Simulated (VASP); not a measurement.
Input of a VASP 6.6.1 run:

The input POSCAR:

```
Sn8O16F
1.0
    4.8274600300      4.8274600300      0.0000000000
   -4.8274600300      4.8274600300      0.0000000000
    0.0000000000      0.0000000000      6.4759066800
Sn O F
8 16 1
Direct
    0.0099353800      0.5039580400      0.2443729600
    0.4894065300     -0.0042045400      0.2447331600
   -0.0070208000     -0.0020962700     -0.0075240000
    0.5061658800      0.5014766800     -0.0075162300
    0.0028451500      0.5041640400      0.7444846300
    0.4963768700     -0.0043723700      0.7446344300
   -0.0069067900     -0.0016987600      0.4966394900
    0.5062852800      0.5018422400      0.4966238000
    0.0004976000      0.8109815500      0.2447994300
    0.5544538500      0.3058513800      0.2447384800
   -0.0557155600      0.1938741000      0.2443648200
    0.4990177700      0.6888173000      0.2443226000
    0.3010989700     -0.0192957300     -0.0111966800
    0.8134170000      0.5084815200     -0.0051874500
    0.1981218200      0.5196584700     -0.0115753600
    0.6860560900     -0.0062560300     -0.0050688600
   -0.0124272900      0.8095281300      0.7444280700
    0.4999330700      0.3039576600      0.7447472300
   -0.0005537000      0.1958126500      0.7444064800
    0.5116151800      0.6902445400      0.7446877400
    0.3011560300     -0.0196962400      0.5006487000
    0.8132264200      0.5060030000      0.4941588800
    0.1981988400      0.5191346700      0.5003469500
    0.6858656200     -0.0086892400      0.4943410200
    0.2492007200      0.2499329100      0.2444598400
```

INCAR.step1

```
PREC = Accurate ; ENCUT = 580
ISMEAR = -1 ; SIGMA = 0.01
LREAL = Auto ; LASPH = True
NELM = 200 ; ISPIN = 2
MAGMOM = 0 0 0 0 0 0 0 0 0 0.37 0.37 0 -0.01 0 0 0.01 0 0 0 0 0 0.01 -0.01 0 0.38 ; NUPDOWN = 1.0
NBANDS = 130 ; GGA = PE
ALGO = Normal ; EDIFF = 1E-5
LWAVE = True ; LCHARG = False
GGA_COMPAT = False ; ISYM = -1
```

INCAR.step2

```
PREC = Accurate ; ENCUT = 580
EDIFF = 1E-6 ; ISMEAR = -1
SIGMA = 0.01 ; LREAL = Auto
LASPH = True ; NELM = 200
ALGO = Normal ; ISIF = 2
LWAVE = False ; LCHARG = False
ISPIN = 2 ; MAGMOM = 0 0 0 0 0 0 0 0 0 0.37 0.37 0 -0.01 0 0 0.01 0 0 0 0 0 0.01 -0.01 0 0.38
LORBIT = 11 ; NUPDOWN = 1.0
METAGGA = R2SCAN ; LMIXTAU = True
NBANDS = 130 ; ISTART = 1
GGA_COMPAT = False ; ISYM = -1
```

KPOINTS

```
explicit points
1
Reciprocal
  0.25000000   0.25000000   0.25000000 1
```

Potentials or basis: VASP PAW PBE potentials, release 64 (Sn_d, O, F).

The run is started by

```sh
$ cat potpaw_PBE.64/Sn_d/POTCAR potpaw_PBE.64/O/POTCAR potpaw_PBE.64/F/POTCAR > POTCAR
$ cp INCAR.step1 INCAR
$ mpirun -np 1 vasp_std > vasp.out
$ cp INCAR.step2 INCAR
$ mpirun -np 1 vasp_std > vasp.out
```

(1) What does it give for the pressure?

(2) What does it give for the largest force?

## Answers

(1) -4.3 GPa.

(2) 0.242 eV/Å.

Caveat: the PAW data sets were made with another functional, which shifts forces and pressure a little; the total moment is fixed, so each spin has its own Fermi level and the state may be an excited one.

Run time: the r2SCAN single point behind this (25 atoms in its input) took 12 min (wall time) on one MPI rank of Intel Xeon Platinum 8488C (Sapphire Rapids). The host was shared with other jobs.
